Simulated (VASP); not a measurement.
# Ti2WC3 (P1) in VASP: single point with PBE

Aim: the single point of Ti2WC3 with PBE.

Program: VASP 6.6.1. These are calculated values, not measurements. Logs are shortened: lines on timing, memory, paths and dates and some standing lists are left out, and cuts for length are marked.

## 1. The cell of the first run

The typed cell holds 12 atoms: a = 3.066 Å, b = 5.313 Å, c = 7.540 Å, α = 90.02°, β = 90.00°, γ = 89.99°.

## 2. Single point, PBE

INCAR

```
SYSTEM = Ti2WC3
ALGO = Normal
EDIFF = 1E-6
ENCUT = 520
GGA = PE
ISIF = 2
ISMEAR = 0
LASPH = .TRUE.
LCHARG = .FALSE.
LREAL = .FALSE.
LWAVE = .FALSE.
NBANDS = 62
NELM = 60
PREC = Accurate
SIGMA = 0.2
```

KPOINTS

```
k-points
0
G
  8 4 4
  0 0 0
```

POSCAR

```
Ti2WC3
1.0
    1.5329850726     -2.6554928448     -0.0000306351
   -4.6013565839     -2.6568636269      0.0010435818
    0.0013048374      0.0006838614     -7.5396692177
Ti W C
4 2 6
Direct
    0.5001773292      0.8329597118      0.3345005028
    0.9997035047      0.3328708901      0.3344787149
    0.9997534622      0.6664942552      0.6656956340
    0.5000204209      0.1664005783      0.6658049431
    0.0005085077      1.0006747047      0.9998037097
    0.4995928420      0.5005532109      1.0000052740
    1.0000030265      0.6666077377      0.1673030843
    0.5000838968      0.1665868800      0.1672476696
   -0.0001085074      0.9999613497      0.4998941998
    0.4999872935      0.4998932881      0.4999467623
    0.5001341809      0.8334673316      0.8326676954
    1.0001440432      0.3335300618      0.8326518100
```

Potentials or basis: VASP PAW PBE potentials, release 64 (Ti_sv, W_sv, C).

Started as:

```sh
> cat potpaw_PBE.64/Ti_sv/POTCAR potpaw_PBE.64/W_sv/POTCAR potpaw_PBE.64/C/POTCAR > POTCAR
> mpirun -np 1 vasp_std > vasp.out
```

OUTCAR:

```text
SYSTEM = Ti2WC3
   EDIFF = 1E-6
   ENCUT = 520
   GGA = PE
   ISIF = 2
   ISMEAR = 0
   LASPH = .TRUE.
   LREAL = .FALSE.
   NELM = 60
   PREC = Accurate

 ion  position               nearest neighbor table
   1  0.500  0.833  0.335-  10 2.17   9 2.17   9 2.17   7 2.17   7 2.17   8 2.18   6 3.08   5 3.08
                             5 3.09
   2  1.000  0.333  0.334-   9 2.16  10 2.17  10 2.17   8 2.17   8 2.17   7 2.18   5 3.08   6 3.08
                             6 3.08
   3  1.000  0.666  0.666-  10 2.17  10 2.17   9 2.17  12 2.17  11 2.17  11 2.17   6 3.08   6 3.08
                             5 3.08
   4  0.500  0.166  0.666-   9 2.17   9 2.17  10 2.17  11 2.17  12 2.17  12 2.17   5 3.08   5 3.08
                             6 3.08
   5  0.001  0.001  1.000-   8 2.17  12 2.17  11 2.17   8 2.17  11 2.18   7 2.18   6 3.07   6 3.07
                             6 3.07   6 3.07   4 3.08   4 3.08   2 3.08   3 3.08   1 3.08   1 3.09
   6  0.500  0.501  0.000-   7 2.17  11 2.17   7 2.17  12 2.17  12 2.18   8 2.18   5 3.07   5 3.07
                             5 3.07   5 3.07   1 3.08   3 3.08   3 3.08   4 3.08   2 3.08   2 3.08
   7  0.000  0.667  0.167-   6 2.17   1 2.17   1 2.17   6 2.17   2 2.18   5 2.18
   8  0.500  0.167  0.167-   2 2.17   5 2.17   2 2.17   5 2.17   1 2.18   6 2.18
   9  1.000  1.000  0.500-   2 2.16   1 2.17   1 2.17   4 2.17   4 2.17   3 2.17
  10  0.500  0.500  0.500-   1 2.17   2 2.17   3 2.17   2 2.17   3 2.17   4 2.17
  11  0.500  0.833  0.833-   4 2.17   3 2.17   6 2.17   5 2.17   3 2.17   5 2.18
  12  0.000  0.334  0.833-   3 2.17   5 2.17   4 2.17   4 2.17   6 2.17   6 2.18

  LATTYP: Found a triclinic cell.
 ALAT       =     5.3133236146
 B/A-ratio  =     1.7362909329
 C/A-ratio  =     0.5770807550
 COS(alpha) =     0.0000373339
 COS(beta)  =     0.0000903130
 COS(gamma) =     0.5762604164

  Lattice vectors:

 A1 = (   4.6013565839,   2.6568636269,  -0.0010435818)
 A2 = (   4.6026614213,   2.6575474883,  -7.5407127995)
 A3 = (  -1.5329850726,   2.6554928448,   0.0000306351)

Analysis of symmetry for initial positions (statically):
=====================================================================
 Subroutine PRICEL returns:
 Original cell was already a primitive cell.

 Routine SETGRP: Setting up the symmetry group for a
 triclinic supercell.

 Subroutine GETGRP returns: Found  1 space group operations
 (whereof  1 operations were pure point group operations)
 out of a pool of  2 trial point group operations.

The static configuration has the point symmetry C_1 .

Analysis of symmetry for dynamics (positions and initial velocities):
=====================================================================
 Subroutine PRICEL returns:
 Original cell was already a primitive cell.

 Routine SETGRP: Setting up the symmetry group for a
 triclinic supercell.

 Subroutine GETGRP returns: Found  1 space group operations
 (whereof  1 operations were pure point group operations)
 out of a pool of  2 trial point group operations.

The dynamic configuration has the point symmetry C_1 .

 Subroutine INISYM returns: Found  1 space group operations
 (whereof  1 operations are pure point group operations),
 and found     1 'primitive' translations

----------------------------------------------------------------------------------------

                                     Primitive cell

  volume of cell :     122.8348

  direct lattice vectors                    reciprocal lattice vectors
     1.532985073 -2.655492845 -0.000030635     0.163079791 -0.282433867  0.000002606
    -4.601356584 -2.656863627  0.001043582    -0.162995658 -0.094095493 -0.000036743
     0.001304837  0.000683861 -7.539669218    -0.000023223 -0.000011876 -0.132631818

  length of vectors
     3.066216803  5.313323615  7.539669362     0.326134800  0.188206131  0.132631821

  position of ions in fractional coordinates (direct lattice)
     0.500177329  0.832959712  0.334500503
     0.999703505  0.332870890  0.334478715
     0.999753462  0.666494255  0.665695634
     0.500020421  0.166400578  0.665804943
     0.000508508  0.000674705  0.999803710
     0.499592842  0.500553211  0.000005274
     0.000003026  0.666607738  0.167303084
     0.500083897  0.166586880  0.167247670
     0.999891493  0.999961350  0.499894200
     0.499987293  0.499893288  0.499946762
     0.500134181  0.833467332  0.832667695
     0.000144043  0.333530062  0.832651810

  ion indices of the primitive-cell ions
   primitive index   ion index
                 1           1
                 2           2
                 3           3
                 4           4
                 5           5
                 6           6
                 7           7
                 8           8
                 9           9
                10          10
                11          11
                12          12

----------------------------------------------------------------------------------------

 KPOINTS: k-points

Automatic generation of k-mesh.
 Grid dimensions read from file:
 generate k-points for:    8    4    4

 Generating k-lattice:

  Cartesian coordinates                     Fractional coordinates (reciprocal lattice)
     0.020384974 -0.035304233  0.000000326     0.125000000 -0.000000000  0.000000000
    -0.040748915 -0.023523873 -0.000009186     0.000000000  0.250000000 -0.000000000
    -0.000005806 -0.000002969 -0.033157955     0.000000000  0.000000000  0.250000000

  Length of vectors
     0.040766850  0.047051533  0.033157955

  Shift w.r.t. Gamma in fractional coordinates (k-lattice)
     0.000000000  0.000000000  0.000000000

 Subroutine IBZKPT returns following result:
 ===========================================

 Found     68 irreducible k-points:

 Following reciprocal coordinates:
            Coordinates               Weight
  0.000000  0.000000  0.000000      1.000000
  0.125000  0.000000 -0.000000      2.000000
  0.250000  0.000000 -0.000000      2.000000
  0.375000  0.000000  0.000000      2.000000
  0.500000  0.000000 -0.000000      1.000000
 -0.000000  0.250000  0.000000      2.000000
[... 16 lines left out ...]
  0.500000 -0.000000  0.250000      2.000000
 -0.375000  0.000000  0.250000      2.000000
 [... further k-points ...]
   k-points           NKPTS =     68   k-points in BZ     NKDIM =     68   number of bands    NBANDS=     62
   number of dos      NEDOS =    301   number of ions     NIONS =     12
   total plane-waves  NPLWV =  53760
   dimension x,y,z NGX =    24 NGY =   40 NGZ =   56
   dimension x,y,z NGXF=    48 NGYF=   80 NGZF=  112
   ions per type =               4   2   6
   NGX,Y,Z   is equivalent  to a cutoff of  13.01, 12.52, 12.35 a.u.
   NGXF,Y,Z  is equivalent  to a cutoff of  26.02, 25.03, 24.70 a.u.
 SYSTEM =  Ti2WC3
   PREC   = accura    normal or accurate (medium, high low for compatibility)
   ISTART =      0    job   : 0-new  1-cont  2-samecut
   ICHARG =      2    charge: 1-file 2-atom 10-const
   ISPIN  =      1    spin polarized calculation?
   LNONCOLLINEAR =      F non collinear calculations
   LSORBIT =      F    spin-orbit coupling
   LASPH  =      T    aspherical Exc in radial PAW
   ENCUT  =  520.0 eV  38.22 Ry    6.18 a.u.   5.70  9.88 14.02*2*pi/ulx,y,z
   NELM   =     60;   NELMIN=  2; NELMDL= -5     # of ELM steps
   EDIFF  = 0.1E-05   stopping-criterion for ELM
   LREAL  =      F    real-space projection
[... 7 lines left out ...]
   TEBEG  =    0.0;   TEEND  =   0.0 temperature during run
   PSTRESS=    0.0 pullay stress
   NELECT =     100.0000    total number of electrons
   NUPDOWN=      -1.0000    fix difference up-down
   EMIN   =  10.00;   EMAX   =-10.00  energy-range for DOS
   EFERMI =   0.00;   METHOD = LEGACY
   ISMEAR =     0;   SIGMA  =   0.20  broadening in eV -4-tet -1-fermi 0-gaus
   EFERMI_NEDOS =   21; number of points for ismear=-14 and -15
   IALGO  =     38    algorithm
   IMIX   =      4    mixing-type and parameters
     AMIX     =   0.40;   BMIX     =  1.00
     AMIX_MAG =   1.60;   BMIX_MAG =  1.00
  volume/ion in A,a.u.               =      10.24        69.08
  Fermi-wavevector in a.u.,A,eV,Ry     =   1.528625  2.888683 31.792668  2.336695
  Thomas-Fermi vector in A             =   2.636358
   LORBIT       =      0    0 simple, 1 ext, 2 COOP (PROOUT), +10 PAW based schemes
   GGA     = PE    functional components
   LHFCALC =     F    Hartree Fock is set to
   AEXX    =    0.0000 exact exchange contribution
   IVDW    =     0    specifies the selected vdW correction
   LEPSILON=     F    determine dielectric tensor
   LRPA    =     F    only Hartree local field effects (RPA)
 non-spin polarized calculation
 Gauss-broadening in eV      SIGMA  =   0.20
  energy-cutoff  :      520.00
  volume of cell :      122.83
 maximum number of plane-waves:      3344
   NGX = 11   NGY = 19   NGZ = 29

 number of electron     100.0000006 magnetization

 Free energy of the ion-electron system (eV)
  ---------------------------------------------------
  ext. energy  EPLUGINS =         0.00000000
  ---------------------------------------------------
  free energy    TOTEN  =      -119.35857661 eV

  energy without entropy =     -119.28371995  energy(sigma->0) =     -119.32114828

 E-fermi :  10.7862     XC(G=0): -13.0724

 val. band max:       10.7792886643   @ k =   0.1250   0.0000   0.5000
 cond. band min:      10.7871931605   @ k =  -0.2500   0.2500   0.0000
 fundamental gap:      0.0079044962
 Fermi energy:        10.7862124997

 k-point     1 :       0.0000    0.0000    0.0000
  band No.  band energies     occupation
      1     -64.3288      2.00000
      2     -64.3001      2.00000
      3     -46.4351      2.00000
      4     -46.3993      2.00000
      5     -46.3757      2.00000
      6     -46.3637      2.00000
[... 54 lines left out ...]
     61      12.5793      0.00000
     62      12.8232      0.00000

 k-point     2 :       0.1250    0.0000   -0.0000
  band No.  band energies     occupation
      1     -64.3256      2.00000
      2     -64.2991      2.00000
      3     -46.4290      2.00000
      4     -46.3949      2.00000
      5     -46.3731      2.00000
      6     -46.3629      2.00000
[... 54 lines left out ...]
     61      12.9786      0.00000
     62      13.2378      0.00000

 k-point     3 :       0.2500    0.0000   -0.0000
  band No.  band energies     occupation
      1     -64.3174      2.00000
      2     -64.2970      2.00000
      3     -46.4128      2.00000
      4     -46.3840      2.00000
      5     -46.3672      2.00000
      6     -46.3622      2.00000
[... 1354 lines left out ...]
     61      13.6670      0.00000
     62      13.6734      0.00000

 k-point    24 :      -0.3750    0.0000    0.2500
  band No.  band energies     occupation
      1     -64.3076      2.00000
      2     -64.2966      2.00000
      3     -46.3928      2.00000
      4     -46.3716      2.00000
      5     -46.3654      2.00000
      6     -46.3625      2.00000
[... 54 lines left out ...]
     61      13.4363      0.00000
     62      13.7801      0.00000

 [... further k-points ...]

------------------------ aborting loop because EDIFF is reached ----------------------------------------

  FORCE on cell =-STRESS in cart. coord.  units (eV):
  Direction    XX          YY          ZZ          XY          YZ          ZX
  --------------------------------------------------------------------------------------
  -------------------------------------------------------------------------------------
  Total        0.4369672      0.4089727      0.3395552     -0.0042698     -0.0002278      0.0063175
  in kB        5.6995164      5.3343747      4.4289375     -0.0556925     -0.0029714      0.0824010
  external PRESSURE =       5.1542762 kB  Pullay stress =       0.0000000 kB

 VOLUME and BASIS-vectors are now :
 -----------------------------------------------------------------------------
  energy-cutoff  :      520.00
  volume of cell :      122.83
      direct lattice vectors                 reciprocal lattice vectors
     1.532985073 -2.655492845 -0.000030635     0.163079791 -0.282433867  0.000002606
    -4.601356584 -2.656863627  0.001043582    -0.162995658 -0.094095493 -0.000036743
     0.001304837  0.000683861 -7.539669218    -0.000023223 -0.000011876 -0.132631818

 POSITION                                       TOTAL-FORCE (eV/Angst)
 -----------------------------------------------------------------------------------
     -3.06554     -3.54105     -2.52117        -0.003385      0.002688      0.012255
      0.00131     -3.53887     -2.52154        -0.004869     -0.010800      0.003942
     -1.53330     -4.42517     -5.01846        -0.001219     -0.007505      0.008152
      0.00172     -1.76945     -5.01979        -0.013673     -0.011080      0.022217
     -0.00102     -0.00246     -7.53819         0.015571      0.016563     -0.020222
     -1.53736     -2.65657      0.00047         0.018005     -0.002805      0.001241
     -3.06708     -1.77098     -1.26071        -0.002180      0.001245     -0.013678
      0.00031     -1.77045     -1.26083        -0.001117      0.001257     -0.019328
     -3.06771     -5.31162     -3.76802         0.008479      0.001934     -0.014598
     -1.53306     -2.65552     -3.76893         0.002264      0.003470     -0.007668
     -3.06730     -3.54194     -6.27718        -0.007524     -0.000301      0.015523
     -1.53338     -0.88596     -6.27757        -0.010353      0.005333      0.012164
 -----------------------------------------------------------------------------------
    total drift:                               -0.000093     -0.000064      0.000622

  FREE ENERGIE OF THE ION-ELECTRON SYSTEM (eV)
  ---------------------------------------------------
  free  energy   TOTEN  =      -119.3585766095 eV

  energy  without entropy=     -119.2837199526  energy(sigma->0) =     -119.32114828
```

Run time: 18 min. Hardware: 1 thread of Oxide Virtual Turin-like, shared host; peak memory 0.46 GiB.

What came out:

| Item | Value |
| --- | --- |
| Free energy | -119.3586 eV |
| Pressure | 0.5 GPa |
| Largest force | 0.030 eV/Å |
| Band gap on the k mesh | zero (band 50 reaches 11.25 eV, above the bottom of band 51 at 10.10 eV) |

Forces on the atoms (eV/Å):
```
Ti  -0.003  0.003  0.012
Ti  -0.005 -0.011  0.004
Ti  -0.001 -0.008  0.008
Ti  -0.014 -0.011  0.022
W    0.016  0.017 -0.020
W    0.018 -0.003  0.001
C   -0.002  0.001 -0.014
C   -0.001  0.001 -0.019
C    0.008  0.002 -0.015
C    0.002  0.003 -0.008
C   -0.008  0.000  0.016
C   -0.010  0.005  0.012
```

Caveat: spin-orbit coupling is left out, which moves the levels of the heavy elements.
